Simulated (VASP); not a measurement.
# Pt16CO in VASP: further runs

Runs on Pt16CO. Level: PBEsol. Tasks: single point.

Everything below comes from runs of VASP 6.6.1. Logs are shortened: lines on timing, memory, paths and dates and some standing lists are left out, and cuts for length are marked.

## (1) The cell of the first run

The cell holds a slab with vacuum, 18 atoms: a = 5.544 Å, b = 5.544 Å, c = 20.790 Å, α = 90.00°, β = 90.00°, γ = 60.00°.

## (2) Single point, PBEsol

Contents of INCAR:

```
SYSTEM = Pt16CO
PREC = Accurate ; ENCUT = 520
EDIFF = 1E-7 ; ISMEAR = -1
SIGMA = 0.1 ; LREAL = Auto
LASPH = .True. ; NELM = 60
ALGO = Normal ; ISIF = 2
LWAVE = .False. ; LCHARG = .False.
GGA = PS ; NBANDS = 100
```

Contents of KPOINTS:

```
regular mesh
0
Gamma
  2 2 1
  0 0 0
```

Contents of POSCAR:

```
Pt16CO
1.0
    5.5437170000      0.0000000000      0.0000000000
    2.7718590000      4.8010000000      0.0000000000
    0.0000000000      0.0000000000     20.7896390000
Pt C O
16 1 1
Direct
    0.0000000000      0.0000000000      0.0481008833
    0.5000074860      0.0000000000      0.0481008833
   -0.0000053213      0.5000000000      0.0481008833
    0.5000021646      0.5000000000      0.0481008833
    0.1676311780      0.1688398250      0.1566020459
    0.6641359228      0.1664653197      0.1569291319
    0.1659813289      0.6639033535      0.1568377402
    0.6695795050      0.6667152677      0.1491993199
   -0.1728394776      0.3487815039      0.2583450343
    0.3337022389      0.3333680483      0.2689176084
   -0.1694013626      0.8295563424      0.2614042505
    0.3522365623      0.8250781087      0.2569693490
    0.0064320449      0.0019995834      0.3706557868
    0.5086251191      0.0034367840      0.3761392875
    0.0053724156      0.5050822745      0.3760623260
    0.5041478680      0.4991043533      0.3759901747
    1.2219083040     -0.1286190377      0.7561362658
    1.1937409309     -0.0770464487      0.8095811572
```

Potentials or basis: VASP PAW PBE potentials, release 64 (Pt, C, O).

Started as:

```bash
> cat potpaw_PBE.64/Pt/POTCAR potpaw_PBE.64/C/POTCAR potpaw_PBE.64/O/POTCAR > POTCAR
> mpirun -np 1 vasp_std > vasp.out
```

OUTCAR:

```text
SYSTEM = Pt16CO
   PREC = Accurate
   ENCUT = 520
   EDIFF = 1E-7
   ISMEAR = -1
   LREAL = Auto
   LASPH = .True.
   NELM = 60
   ISIF = 2
   GGA = PS

 ion  position               nearest neighbor table
   1  0.000  0.000  0.048-   2 2.77   3 2.77   4 2.77   4 2.77   3 2.77   2 2.77   5 2.77   7 2.78
                             6 2.78
   2  0.500  0.000  0.048-   8 2.64   5 2.76   6 2.76   1 2.77   3 2.77   4 2.77   4 2.77   3 2.77
                             1 2.77
   3  1.000  0.500  0.048-   8 2.63   5 2.76   7 2.76   4 2.77   2 2.77   1 2.77   1 2.77   2 2.77
                             4 2.77
   4  0.500  0.500  0.048-   8 2.65   7 2.77   3 2.77   2 2.77   1 2.77   1 2.77   6 2.77   2 2.77
                             3 2.77
   5  0.168  0.169  0.157-  12 2.66   9 2.67   7 2.74   6 2.75   3 2.76   2 2.76   8 2.76   1 2.77
                             8 2.79   6 2.80   7 2.80  10 2.82
   6  0.664  0.166  0.157-   9 2.68  11 2.71   5 2.75   7 2.76   8 2.76   2 2.76   4 2.77   1 2.78
                             7 2.78   8 2.79   5 2.80  10 2.82
   7  0.166  0.664  0.157-  12 2.67  11 2.71   5 2.74   8 2.75   6 2.76   3 2.76   4 2.77   1 2.78
                             6 2.78   5 2.80   8 2.80  10 2.82
   8  0.670  0.667  0.149-   3 2.63   2 2.64   4 2.65  12 2.71   9 2.73   7 2.75   6 2.76   5 2.76
                             5 2.79   6 2.79  11 2.80   7 2.80
   9  0.827  0.349  0.258-  12 2.64   5 2.67  11 2.68   6 2.68   8 2.73  10 2.78  10 2.79  13 2.87
                            11 2.87  16 2.90  12 2.91  15 2.93
  10  0.334  0.333  0.269-  15 2.73  14 2.74  16 2.75  11 2.77   9 2.78  11 2.78  12 2.78   9 2.79
                            12 2.79   6 2.82   7 2.82   5 2.82
  11  0.831  0.830  0.261-  12 2.67   9 2.68   7 2.71   6 2.71  10 2.77  10 2.78   8 2.80  13 2.82
                            14 2.84  15 2.85   9 2.87  12 2.88
  12  0.352  0.825  0.257-   9 2.64   5 2.66  11 2.67   7 2.67   8 2.71  10 2.78  10 2.79  11 2.88
                            13 2.89   9 2.91  16 2.93  14 2.95
  13  0.006  0.002  0.371-  14 2.76  15 2.76  16 2.77  16 2.78  15 2.79  14 2.79  11 2.82   9 2.87
                            12 2.89
  14  0.509  0.003  0.376-  10 2.74  16 2.74  13 2.76  15 2.76  15 2.79  13 2.79  16 2.81  11 2.84
                            12 2.95
  15  0.005  0.505  0.376-  10 2.73  16 2.75  14 2.76  13 2.76  14 2.79  13 2.79  16 2.80  11 2.85
                             9 2.93
  16  0.504  0.499  0.376-  14 2.74  15 2.75  10 2.75  13 2.77  13 2.78  15 2.80  14 2.81   9 2.90
                            12 2.93
  17  0.222  0.871  0.756-  18 1.14
  18  0.194  0.923  0.810-  17 1.14

  LATTYP: Found a hexagonal cell.
 ALAT       =     5.5437174636
 C/A-ratio  =     3.7501260006

  Lattice vectors:

 A1 = (  -2.7718590000,  -4.8010000000,   0.0000000000)
 A2 = (   5.5437170000,   0.0000000000,   0.0000000000)
 A3 = (   0.0000000000,   0.0000000000,  20.7896390000)

Analysis of symmetry for initial positions (statically):
=====================================================================
 Subroutine PRICEL returns:
 Original cell was already a primitive cell.

 Routine SETGRP: Setting up the symmetry group for a
 hexagonal supercell.

 Subroutine GETGRP returns: Found  1 space group operations
 (whereof  1 operations were pure point group operations)
 out of a pool of 24 trial point group operations.

The static configuration has the point symmetry C_1 .

Analysis of symmetry for dynamics (positions and initial velocities):
=====================================================================
 Subroutine PRICEL returns:
 Original cell was already a primitive cell.

 Routine SETGRP: Setting up the symmetry group for a
 hexagonal supercell.

 Subroutine GETGRP returns: Found  1 space group operations
 (whereof  1 operations were pure point group operations)
 out of a pool of 24 trial point group operations.

The dynamic configuration has the point symmetry C_1 .

 Subroutine INISYM returns: Found  1 space group operations
 (whereof  1 operations are pure point group operations),
 and found     1 'primitive' translations

----------------------------------------------------------------------------------------

                                     Primitive cell

  volume of cell :     553.3243

[... 32 lines left out ...]
                 3           3
                 4           4
                 5           5
                 6           6
[... 10 lines left out ...]
                17          17
                18          18

----------------------------------------------------------------------------------------

 KPOINTS: regular mesh

Automatic generation of k-mesh.
 Grid dimensions read from file:
 generate k-points for:    2    2    1

 Generating k-lattice:

  Cartesian coordinates                     Fractional coordinates (reciprocal lattice)
     0.090192194 -0.052072494  0.000000000     0.500000000 -0.000000000  0.000000000
     0.000000000  0.104144970  0.000000000     0.000000000  0.500000000  0.000000000
     0.000000000  0.000000000  0.048100883     0.000000000  0.000000000  1.000000000

  Length of vectors
     0.104144979  0.104144970  0.048100883

  Shift w.r.t. Gamma in fractional coordinates (k-lattice)
     0.000000000  0.000000000  0.000000000

 Subroutine IBZKPT returns following result:
 ===========================================

 Found      4 irreducible k-points:

 Following reciprocal coordinates:
            Coordinates               Weight
  0.000000  0.000000  0.000000      1.000000
  0.500000 -0.000000  0.000000      1.000000
  0.500000  0.500000  0.000000      1.000000
  0.000000  0.500000  0.000000      1.000000
   k-points           NKPTS =      4   k-points in BZ     NKDIM =      4   number of bands    NBANDS=    100
   number of dos      NEDOS =    301   number of ions     NIONS =     18
   total plane-waves  NPLWV = 282240
   dimension x,y,z NGX =    42 NGY =   42 NGZ =  160
   dimension x,y,z NGXF=    84 NGYF=   84 NGZF=  320
   ions per type =              16   1   1
   NGX,Y,Z   is equivalent  to a cutoff of  12.60, 12.60, 12.79 a.u.
   NGXF,Y,Z  is equivalent  to a cutoff of  25.19, 25.19, 25.59 a.u.
 SYSTEM =  Pt16CO
   PREC   = accura    normal or accurate (medium, high low for compatibility)
   ISTART =      0    job   : 0-new  1-cont  2-samecut
   ICHARG =      2    charge: 1-file 2-atom 10-const
   ISPIN  =      1    spin polarized calculation?
   LNONCOLLINEAR =      F non collinear calculations
   LSORBIT =      F    spin-orbit coupling
   LASPH  =      T    aspherical Exc in radial PAW
   ENCUT  =  520.0 eV  38.22 Ry    6.18 a.u.  10.31 10.31 38.65*2*pi/ulx,y,z
   NELM   =     60;   NELMIN=  2; NELMDL= -5     # of ELM steps
   EDIFF  = 0.1E-06   stopping-criterion for ELM
   LREAL  =      T    real-space projection
   EDIFFG = 0.1E-05   stopping-criterion for IOM
   NSW    =      0    number of steps for IOM
   IBRION =     -1    ionic relax: 0-MD 1-quasi-New 2-CG
   NFREE  =      0    steps in history (QN), initial steepest desc. (CG)
   ISIF   =      2    stress and relaxation
   ISYM   =      2    0-nonsym 1-usesym 2-fastsym
   POTIM  = 0.5000    time-step for ionic-motion
   TEBEG  =    0.0;   TEEND  =   0.0 temperature during run
   PSTRESS=    0.0 pullay stress
   NELECT =     170.0000    total number of electrons
   NUPDOWN=      -1.0000    fix difference up-down
   EMIN   =  10.00;   EMAX   =-10.00  energy-range for DOS
   EFERMI =   0.00;   METHOD = LEGACY
   ISMEAR =    -1;   SIGMA  =   0.10  broadening in eV -4-tet -1-fermi 0-gaus
   EFERMI_NEDOS =   21; number of points for ismear=-14 and -15
   IALGO  =     38    algorithm
   IMIX   =      4    mixing-type and parameters
     AMIX     =   0.40;   BMIX     =  1.00
     AMIX_MAG =   1.60;   BMIX_MAG =  1.00
  volume/ion in A,a.u.               =      30.74       207.45
  Fermi-wavevector in a.u.,A,eV,Ry     =   1.104667  2.087517 16.603031  1.220288
  Thomas-Fermi vector in A             =   2.241143
   LORBIT       =      0    0 simple, 1 ext, 2 COOP (PROOUT), +10 PAW based schemes
   GGA     = PS    functional components
   LHFCALC =     F    Hartree Fock is set to
   AEXX    =    0.0000 exact exchange contribution
   IVDW    =     0    specifies the selected vdW correction
   LEPSILON=     F    determine dielectric tensor
   LRPA    =     F    only Hartree local field effects (RPA)
 non-spin polarized calculation
  energy-cutoff  :      520.00
  volume of cell :      553.32
 maximum number of plane-waves:     14927
 NGX is ok and might be reduce to    42

 number of electron     170.0000011 magnetization

 Free energy of the ion-electron system (eV)
  ---------------------------------------------------
  ext. energy  EPLUGINS =         0.00000000
  ---------------------------------------------------
  free energy    TOTEN  =      -122.13720312 eV

  energy without entropy =     -121.15415990  energy(sigma->0) =     -121.64568151

 E-fermi :   2.0316     XC(G=0):  -7.5183

 val. band max:        2.0138984662   @ k =   0.0000   0.5000   0.0000
 cond. band min:       2.0429420095   @ k =   0.5000   0.5000   0.0000
 fundamental gap:      0.0290435434
 Fermi energy:         2.0315765900

 k-point     1 :       0.0000    0.0000    0.0000
  band No.  band energies     occupation
      1     -21.7591      2.00000
      2      -7.9686      2.00000
      3      -6.5352      2.00000
      4      -6.4927      2.00000
      5      -5.4983      2.00000
      6      -5.3232      2.00000
[... 389 lines left out ...]
     96       4.3474      0.00000
     97       4.3787      0.00000
 [bands above 97 left out]

------------------------ aborting loop because EDIFF is reached ----------------------------------------

  FORCE on cell =-STRESS in cart. coord.  units (eV):
  Direction    XX          YY          ZZ          XY          YZ          ZX
  --------------------------------------------------------------------------------------
  -------------------------------------------------------------------------------------
  Total      -23.2543112    -23.2834930     11.2593783      0.0022434      0.1602816      0.2105227
  in kB      -67.3339910    -67.4184883     32.6020784      0.0064958      0.4641031      0.6095787
  external PRESSURE =     -34.0501336 kB  Pullay stress =       0.0000000 kB

 VOLUME and BASIS-vectors are now :
 -----------------------------------------------------------------------------
  energy-cutoff  :      520.00
  volume of cell :      553.32
      direct lattice vectors                 reciprocal lattice vectors
     5.543717000  0.000000000  0.000000000     0.180384388 -0.104144989  0.000000000
     2.771859000  4.801000000  0.000000000     0.000000000  0.208289940  0.000000000
     0.000000000  0.000000000 20.789639000     0.000000000  0.000000000  0.048100883

 POSITION                                       TOTAL-FORCE (eV/Angst)
 -----------------------------------------------------------------------------------
      0.00000      0.00000      1.00000        -0.006503     -0.004660     -0.393750
      2.77190      0.00000      1.00000        -0.016409      0.338439     -1.040614
      6.92962      2.40050      1.00000         0.301315     -0.186926     -1.131952
      4.15780      2.40050      1.00000        -0.303152     -0.168864     -0.901234
      1.39730      0.81060      3.25570         0.010694     -0.053778     -0.086320
      4.14320      0.79920      3.26250         0.027001      0.062995      0.040821
[... 10 lines left out ...]
      3.64554      4.18350     15.71980         0.004579     -0.085245     -0.372454
      3.63234      4.43110     16.83090        -0.005080      0.090750      0.375428
 -----------------------------------------------------------------------------------
    total drift:                                0.001635      0.014623      0.009137

  FREE ENERGIE OF THE ION-ELECTRON SYSTEM (eV)
  ---------------------------------------------------
  free  energy   TOTEN  =      -122.1372031223 eV

  energy  without entropy=     -121.1541598992  energy(sigma->0) =     -121.64568151
```

It took 11 min on 1 thread of Intel Xeon Platinum 8375C at 2.90GHz (Ice Lake), shared host; peak memory 0.67 GiB.

What came out:

| Quantity | Value |
| --- | --- |
| Free energy | -122.1372 eV |
| Largest force | 1.826 eV/Å |
| Band gap on the k mesh | zero (bands 85 and 86 overlap by 0.36 eV) |

Forces on the atoms (eV/Å):
```
Pt  -0.007 -0.005 -0.394
Pt  -0.016  0.338 -1.041
Pt   0.301 -0.187 -1.132
Pt  -0.303 -0.169 -0.901
Pt   0.011 -0.054 -0.086
Pt   0.027  0.063  0.041
Pt   0.122  0.006  0.011
Pt  -0.150  0.002  1.419
Pt   0.081 -1.075  1.195
Pt   0.067  0.016 -0.815
Pt   0.788  0.439  0.591
Pt  -0.941  0.608  1.442
Pt   0.195  0.080 -0.083
Pt  -0.320 -0.283 -0.053
Pt  -0.289 -0.117  0.003
Pt   0.435  0.331 -0.199
C    0.005 -0.085 -0.372
O   -0.005  0.091  0.375
```

Caveat: the k points lie up to 0.65 Å⁻¹ apart; there is no dipole correction, which matters where the two faces differ; the PAW data sets were made with another functional, which shifts forces and pressure a little; spin-orbit coupling is left out, which moves the levels of the heavy elements.

[end of part 1 of 3]

The gap in the log of VASP goes by the Fermi energy; the results here count the filled bands.